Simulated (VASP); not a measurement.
# Al in VASP: notebook

Al is run at these levels: PBE; tasks: relaxation of the atoms.

All numbers are computed with VASP 6.6.1; they aren't measurements. Logs are shortened: lines on timing, memory, paths and dates and some standing lists are left out, and cuts for length are marked.

### 1 The cell of the first run

The cell holds a slab with vacuum, 13 atoms: a = 5.714 Å, b = 5.714 Å, c = 19.675 Å, α = 90.00°, β = 90.00°, γ = 90.00°.

### 2 Relaxation of the atoms, PBE

INCAR

```
PREC     = Accurate       # precision mode
ENCUT    = 520            # plane-wave cutoff, eV
EDIFF    = 1E-6           # SCF threshold, eV
ISMEAR   = 0              # smearing method
SIGMA    = 0.1            # smearing width, eV
LREAL    = F              # projectors in reciprocal space
LASPH    = T              # aspherical terms in the spheres
NELM     = 80             # most SCF steps
ALGO     = Fast           # electronic algorithm
ISIF     = 2              # what is computed and relaxed
LWAVE    = F              # write WAVECAR
LCHARG   = F              # write CHGCAR
LDIPOL   = T            
IDIPOL   = 3            
DIPOL    = 0.5 0.5 0.326
GGA      = PE             # functional
IBRION   = 2              # ionic algorithm
NSW      = 36             # ionic steps
EDIFFG   = -0.025         # ionic threshold
```

KPOINTS

```
regular mesh
0
Gamma
  5 5 1
```

POSCAR

```
Al
1.0
    5.7135165838      0.0000000000      0.0000000000
    0.0000000000      5.7135165838      0.0000000000
    0.0000000000      0.0000000000     19.6746954281
Al
13
Selective dynamics
Direct
    0.2500000000      0.2500000000      0.2033068321  F F F
    0.2500000000      0.7500000000      0.2033068321  F F F
    0.7500000000      0.2500000000      0.2033068321  F F F
    0.7500000000      0.7500000000      0.2033068321  F F F
    0.0000000000      0.0000000000      0.3092728605  F F F
    0.0000000000      0.5000000000      0.3092728605  F F F
    0.5000000000      0.0000000000      0.3092728605  F F F
    0.5000000000      0.5000000000      0.3092728605  F F F
    0.2500000000      0.2500000000      0.4154928577  F F F
    0.2500000000      0.7500000000      0.4154928577  F F F
    0.7500000000      0.2500000000      0.4154928577  F F F
    0.7500000000      0.7500000000      0.4154928577  F F F
    0.3333333333      0.5000000000      0.5310385689  F F T
```

Potentials or basis: VASP PAW PBE potentials, release 64 (Al).

The run is started by

```console
$ cat potpaw_PBE.64/Al/POTCAR > POTCAR
$ mpirun -np 1 vasp_std > vasp.out
```

OUTCAR:

```text
PREC = Accurate
   ENCUT = 520
   EDIFF = 1E-6
   ISMEAR = 0
   LREAL = F
   LASPH = T
   NELM = 80
   ISIF = 2
   GGA = PE
   IBRION = 2
   NSW = 36
   EDIFFG = -0.025

 ion  position               nearest neighbor table
   1  0.250  0.250  0.203-   2 2.86   3 2.86   2 2.86   3 2.86   7 2.90   8 2.90   5 2.90   6 2.90

   2  0.250  0.750  0.203-   1 2.86   4 2.86   1 2.86   4 2.86   7 2.90   8 2.90   5 2.90   6 2.90

   3  0.750  0.250  0.203-   1 2.86   4 2.86   4 2.86   1 2.86   7 2.90   8 2.90   5 2.90   6 2.90
[... 4 lines left out ...]
                            11 2.91  12 2.91   9 2.91  10 2.91
   6  0.000  0.500  0.309-   5 2.86   8 2.86   5 2.86   8 2.86   1 2.90   2 2.90   3 2.90   4 2.90
                            11 2.91  12 2.91   9 2.91  10 2.91
   7  0.500  0.000  0.309-   5 2.86   8 2.86   8 2.86   5 2.86   1 2.90   2 2.90   3 2.90   4 2.90
                            11 2.91  12 2.91   9 2.91  10 2.91
   8  0.500  0.500  0.309-   6 2.86   7 2.86   7 2.86   6 2.86   1 2.90   2 2.90   3 2.90   4 2.90
                            11 2.91  12 2.91   9 2.91  10 2.91
   9  0.250  0.250  0.415-  13 2.73  11 2.86  10 2.86  10 2.86  11 2.86   6 2.91   7 2.91   8 2.91
                             5 2.91
  10  0.250  0.750  0.415-  13 2.73  12 2.86   9 2.86   9 2.86  12 2.86   6 2.91   7 2.91   8 2.91
                             5 2.91
  11  0.750  0.250  0.415-   9 2.86  12 2.86  12 2.86   9 2.86   5 2.91   6 2.91   7 2.91   8 2.91

  12  0.750  0.750  0.415-  10 2.86  11 2.86  11 2.86  10 2.86   5 2.91   6 2.91   7 2.91   8 2.91

  13  0.333  0.500  0.531-   9 2.73  10 2.73

  LATTYP: Found a simple tetragonal cell.
 ALAT       =     5.7135165838
 C/A-ratio  =     3.4435351923

  Lattice vectors:

 A1 = (   5.7135165838,   0.0000000000,   0.0000000000)
 A2 = (   0.0000000000,   5.7135165838,   0.0000000000)
 A3 = (   0.0000000000,   0.0000000000,  19.6746954281)

Analysis of symmetry for initial positions (statically):
=====================================================================
 Subroutine PRICEL returns:
 Original cell was already a primitive cell.

 Routine SETGRP: Setting up the symmetry group for a
 simple tetragonal supercell.

 Subroutine GETGRP returns: Found  2 space group operations
 (whereof  2 operations were pure point group operations)
 out of a pool of 16 trial point group operations.

The static configuration has the point symmetry C_1h.

Analysis of symmetry for dynamics (positions and initial velocities):
=====================================================================
 Subroutine PRICEL returns:
 Original cell was already a primitive cell.

 Routine SETGRP: Setting up the symmetry group for a
 simple tetragonal supercell.

 Subroutine GETGRP returns: Found  2 space group operations
 (whereof  2 operations were pure point group operations)
 out of a pool of 16 trial point group operations.

The dynamic configuration has the point symmetry C_1h.

Analysis of constrained symmetry for selective dynamics:
=====================================================================
 Subroutine PRICEL returns:
 Original cell was already a primitive cell.

 Routine SETGRP: Setting up the symmetry group for a
 simple tetragonal supercell.

 Subroutine GETGRP returns: Found  2 space group operations
 (whereof  2 operations were pure point group operations)
 out of a pool of 16 trial point group operations.

The constrained configuration has the point symmetry C_1h.

 Subroutine INISYM returns: Found  2 space group operations
 (whereof  2 operations are pure point group operations),
 and found     1 'primitive' translations

----------------------------------------------------------------------------------------

                                     Primitive cell

  volume of cell :     642.2661

  direct lattice vectors                    reciprocal lattice vectors
     5.713516584  0.000000000  0.000000000     0.175023558  0.000000000  0.000000000
     0.000000000  5.713516584  0.000000000     0.000000000  0.175023558  0.000000000
     0.000000000  0.000000000 19.674695428     0.000000000  0.000000000  0.050826708

  length of vectors
[... 55 lines left out ...]
 ===========================================

 Found      9 irreducible k-points:

 Following reciprocal coordinates:
            Coordinates               Weight
  0.000000  0.000000  0.000000      1.000000
  0.200000  0.000000  0.000000      2.000000
  0.000000  0.200000  0.000000      2.000000
  0.400000  0.000000  0.000000      2.000000
  0.000000  0.400000  0.000000      2.000000
  0.200000  0.200000  0.000000      4.000000
  0.400000  0.200000  0.000000      4.000000
 -0.200000  0.400000  0.000000      4.000000
  0.400000  0.400000  0.000000      4.000000
   k-points           NKPTS =      9   k-points in BZ     NKDIM =      9   number of bands    NBANDS=     26
   number of dos      NEDOS =    301   number of ions     NIONS =     13
   total plane-waves  NPLWV = 264600
   dimension x,y,z NGX =    42 NGY =   42 NGZ =  150
   dimension x,y,z NGXF=    84 NGYF=   84 NGZF=  300
   ions per type =              13
   NGX,Y,Z   is equivalent  to a cutoff of  12.22, 12.22, 12.67 a.u.
   NGXF,Y,Z  is equivalent  to a cutoff of  24.44, 24.44, 25.35 a.u.
 SYSTEM =  unknown system
   PREC   = accura    normal or accurate (medium, high low for compatibility)
   ISTART =      0    job   : 0-new  1-cont  2-samecut
   ICHARG =      2    charge: 1-file 2-atom 10-const
   ISPIN  =      1    spin polarized calculation?
   LNONCOLLINEAR =      F non collinear calculations
   LSORBIT =      F    spin-orbit coupling
   LASPH  =      T    aspherical Exc in radial PAW
   ENCUT  =  520.0 eV  38.22 Ry    6.18 a.u.  10.62 10.62 36.58*2*pi/ulx,y,z
   NELM   =     80;   NELMIN=  2; NELMDL= -5     # of ELM steps
   EDIFF  = 0.1E-05   stopping-criterion for ELM
   LREAL  =      F    real-space projection
   EDIFFG = -.3E-01   stopping-criterion for IOM
   NSW    =     36    number of steps for IOM
   IBRION =      2    ionic relax: 0-MD 1-quasi-New 2-CG
   NFREE  =      1    steps in history (QN), initial steepest desc. (CG)
   ISIF   =      2    stress and relaxation
   ISYM   =      2    0-nonsym 1-usesym 2-fastsym
   POTIM  = 0.5000    time-step for ionic-motion
   TEBEG  =    0.0;   TEEND  =   0.0 temperature during run
   PSTRESS=    0.0 pullay stress
   NELECT =      39.0000    total number of electrons
   NUPDOWN=      -1.0000    fix difference up-down
   EMIN   =  10.00;   EMAX   =-10.00  energy-range for DOS
   EFERMI =   0.00;   METHOD = LEGACY
   ISMEAR =     0;   SIGMA  =   0.10  broadening in eV -4-tet -1-fermi 0-gaus
   EFERMI_NEDOS =   21; number of points for ismear=-14 and -15
   IALGO  =     68    algorithm
   IMIX   =      4    mixing-type and parameters
     AMIX     =   0.40;   BMIX     =  1.00
     AMIX_MAG =   1.60;   BMIX_MAG =  1.00
  volume/ion in A,a.u.               =      49.41       333.40
  Fermi-wavevector in a.u.,A,eV,Ry     =   0.643465  1.215972  5.633448  0.414047
  Thomas-Fermi vector in A             =   1.710473
   LORBIT       =      0    0 simple, 1 ext, 2 COOP (PROOUT), +10 PAW based schemes
   GGA     = PE    functional components
   LHFCALC =     F    Hartree Fock is set to
   AEXX    =    0.0000 exact exchange contribution
   IVDW    =     0    specifies the selected vdW correction
   LEPSILON=     F    determine dielectric tensor
   LRPA    =     F    only Hartree local field effects (RPA)
 conjugate gradient relaxation of ions
 non-spin polarized calculation
 RMM-DIIS sequential band-by-band and
 Gauss-broadening in eV      SIGMA  =   0.10
  energy-cutoff  :      520.00
  volume of cell :      642.27
 maximum number of plane-waves:     17320
   NGX = 21   NGY = 21   NGZ = 73

 dipolmoment           0.000000      0.000000      0.092036 electrons x Angstroem

 number of electron      38.9999999 magnetization

 dipolmoment           0.000000      0.000000     -0.005920 electrons x Angstroem

 Free energy of the ion-electron system (eV)
  ---------------------------------------------------
  ext. energy  EPLUGINS =         0.00000000
  ---------------------------------------------------
  free energy    TOTEN  =       -44.02154850 eV

  energy without entropy =      -44.01258760  energy(sigma->0) =      -44.01706805

 E-fermi :  -0.1235     XC(G=0):  -4.6304

 val. band max:       -0.2209326409   @ k =   0.0000   0.0000   0.0000
 cond. band min:      -0.0547416609   @ k =   0.2000   0.2000   0.0000
 fundamental gap:      0.1661909800
 Fermi energy:        -0.1235227695

 k-point     1 :       0.0000    0.0000    0.0000
  band No.  band energies     occupation
      1     -10.3264      2.00000
      2      -8.3316      2.00000
      3      -6.0468      2.00000
      4      -5.9299      2.00000
      5      -5.8556      2.00000
      6      -5.7986      2.00000
[... 250 lines left out ...]
     25       1.0821      0.00000
     26       2.1566      0.00000

------------------------ aborting loop because EDIFF is reached ----------------------------------------

 vacuum level on the upper side and lower side of the slab       (xc-potential included)        -0.236        -0.133

  FORCE on cell =-STRESS in cart. coord.  units (eV):
  Direction    XX          YY          ZZ          XY          YZ          ZX
  --------------------------------------------------------------------------------------
  -------------------------------------------------------------------------------------
  Total       -8.4053341     -7.8039066     -0.0522167      0.0000000      0.0000000      0.7144010
  in kB      -20.9676887    -19.4673861     -0.1302583      0.0000000      0.0000000      1.7821228
  external PRESSURE =     -13.5217777 kB  Pullay stress =       0.0000000 kB

 VOLUME and BASIS-vectors are now :
 -----------------------------------------------------------------------------
  energy-cutoff  :      520.00
  volume of cell :      642.27
      direct lattice vectors                 reciprocal lattice vectors
     5.713516584  0.000000000  0.000000000     0.175023558  0.000000000  0.000000000
     0.000000000  5.713516584  0.000000000     0.000000000  0.175023558  0.000000000
     0.000000000  0.000000000 19.674695428     0.000000000  0.000000000  0.050826708

 POSITION                                       TOTAL-FORCE (eV/Angst)
 -----------------------------------------------------------------------------------
      1.42838      1.42838      4.00000         0.011034     -0.068493     -0.004117
      1.42838      4.28514      4.00000         0.011034      0.068493     -0.004117
      4.28514      1.42838      4.00000        -0.001610      0.083226     -0.044895
      4.28514      4.28514      4.00000        -0.001610     -0.083226     -0.044895
      0.00000      0.00000      6.08485         0.061141      0.000000      0.062744
      0.00000      2.85676      6.08485        -0.062483      0.000000      0.050528
      2.85676      0.00000      6.08485        -0.047573      0.000000      0.091730
      2.85676      2.85676      6.08485         0.020757      0.000000      0.017667
      1.42838      1.42838      8.17470        -0.103122     -0.254137     -0.213885
      1.42838      4.28514      8.17470        -0.103122      0.254137     -0.213885
      4.28514      1.42838      8.17470        -0.053714      0.068070      0.147937
      4.28514      4.28514      8.17470        -0.053714     -0.068070      0.147937
      1.90451      2.85676     10.44802         0.322982      0.000000      0.007251
 -----------------------------------------------------------------------------------
    total drift:                                0.000008     -0.000000      0.000283

  FREE ENERGIE OF THE ION-ELECTRON SYSTEM (eV)
  ---------------------------------------------------
  free  energy   TOTEN  =       -44.0215485046 eV

  energy  without entropy=      -44.0125876042  energy(sigma->0) =      -44.01706805

 reached required accuracy - stopping structural energy minimisation

 vacuum level on the upper side and lower side of the slab         3.997         4.096
```

Run time: 5.6 min. Hardware: 1 thread of Oxide Virtual Turin-like, shared host; peak memory 0.55 GiB.

Results:

```yaml
Free_energy: -44.0215 eV
Band_gap_on_the_k_mesh: zero (an odd number of electrons rules out a gap without spin polarisation)
```

Final structure:
```cif
data_structure
_symmetry_space_group_name_H-M 'P 1'
_symmetry_Int_Tables_number 1
_cell_length_a 5.7135
_cell_length_b 5.7135
_cell_length_c 19.6747
_cell_angle_alpha 90.000
_cell_angle_beta 90.000
_cell_angle_gamma 90.000
_cell_volume 642.27
loop_
_atom_site_label
_atom_site_type_symbol
_atom_site_fract_x
_atom_site_fract_y
_atom_site_fract_z
_atom_site_occupancy
Al1 Al 0.25000 0.25000 0.20331 1
Al2 Al 0.25000 0.75000 0.20331 1
Al3 Al 0.75000 0.25000 0.20331 1
Al4 Al 0.75000 0.75000 0.20331 1
Al5 Al 0.00000 0.00000 0.30927 1
Al6 Al 0.00000 0.50000 0.30927 1
Al7 Al 0.50000 0.00000 0.30927 1
Al8 Al 0.50000 0.50000 0.30927 1
Al9 Al 0.25000 0.25000 0.41549 1
Al10 Al 0.25000 0.75000 0.41549 1
Al11 Al 0.75000 0.25000 0.41549 1
Al12 Al 0.75000 0.75000 0.41549 1
Al13 Al 0.33333 0.50000 0.53104 1
```

Levels at points of the mesh, in eV from the Fermi level:
```csv
k point,band 16,band 17,band 18,band 19,band 20,band 21,band 22,band 23,band 24,band 25
"(0.00, 0.00, 0.00)",-1.32,-0.96,-0.81,-0.51,-0.35,-0.28,-0.11,-0.10,0.82,1.37
```

Caveat: the relaxation stopped at its first step, so nothing moved.

[end of part 1 of 2]

The gap in the log of VASP goes by the Fermi energy; the results here count the filled bands.